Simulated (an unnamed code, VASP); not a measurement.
**One calculation of Cu, two programs**

Contents of INCAR:

```
SYSTEM = Cu
ALGO = Normal
EDIFF = 1E-7
ENCUT = 520
ISIF = 2
ISMEAR = 0
LASPH = .True.
LCHARG = .False.
LREAL = .False.
LWAVE = .False.
NBANDS = 12
NELM = 60
PREC = Accurate
SIGMA = 0.3
```

Contents of KPOINTS:

```
k-points
0
Gamma
  15 15 15
  0 0 0
```

File POSCAR:

```
Cu
1.0
    0.0000000000      1.7588202533      1.7588202533
    1.7588202533      0.0000000000      1.7588202533
    1.7588202533      1.7588202533      0.0000000000
Cu
1
Direct
    0.0000000000      0.0000000000      0.0000000000
```

Input for the unnamed code:

```yaml
crystal:
  lattice:
    - [0.0, 1.7588202533, 1.7588202533]
    - [1.7588202533, 0.0, 1.7588202533]
    - [1.7588202533, 1.7588202533, 0.0]
  atoms:
    - { symbol: Cu, position: [0.0, 0.0, 0.0] }
hamiltonian:
  xc: lda
  pseudopotentials:
    kind: paw
    paw:
      Cu: "pseudopotentials/Cu.paw"
basis:
  ecutwfc: 420
  fft_grid_basis: typed
kpoints:
  mp_grid: { grid: [15, 15, 15], shift: [0, 0, 0] }
magnetization:
  spin_polarized: false
scf:
  occupations: { method: gaussian, width: 0.3 }
  lower_state_search: "off"
output:
  stress: true
```

Alike in both runs: task single point; functional LDA; k mesh 15 × 15 × 15; occupations gaussian, width 0.3 eV; no spin polarisation.

|  | VASP | unnamed code |
| --- | --- | --- |
| version | VASP 6.6.1 | unnamed code |
| potentials or method | VASP PAW LDA potentials, release 64 (Cu), cutoff 520 eV | plane waves (420 eV) with PAW, scalar-relativistic |
| valence electrons in the cell | 11 | 19 |

```tsv
	VASP	unnamed code	unnamed code less VASP
pressure (GPa)	0.9	0.1	-0.84
```

LDA's correlation is that of Perdew and Zunger in VASP and of Perdew and Wang (1992) in the unnamed code. VASP's potentials hold 11 valence electrons a cell and the unnamed code's 19, so a difference there can come from the potentials and not from the codes.

Run times:

|  | unnamed code | VASP |
| --- | --- | --- |
| wall time | 1.2 s | not given |
| run on | 2 threads | 1 core |
| processor | Arm Neoverse N1 | Intel Xeon 6975P-C |
| launch command | `dft run input.yaml --threads 2 --pin off --max-ram 5120MiB --backend cpu --events-out ev --progress --plain --runs-dir out` | `mpirun -np 1 vasp_std > vasp.out` |

Each run was timed once on a host shared with other jobs, which can slow it. A run may also have computed things that aren't shown. The unnamed code was a development build. These times show the scale of the cost.
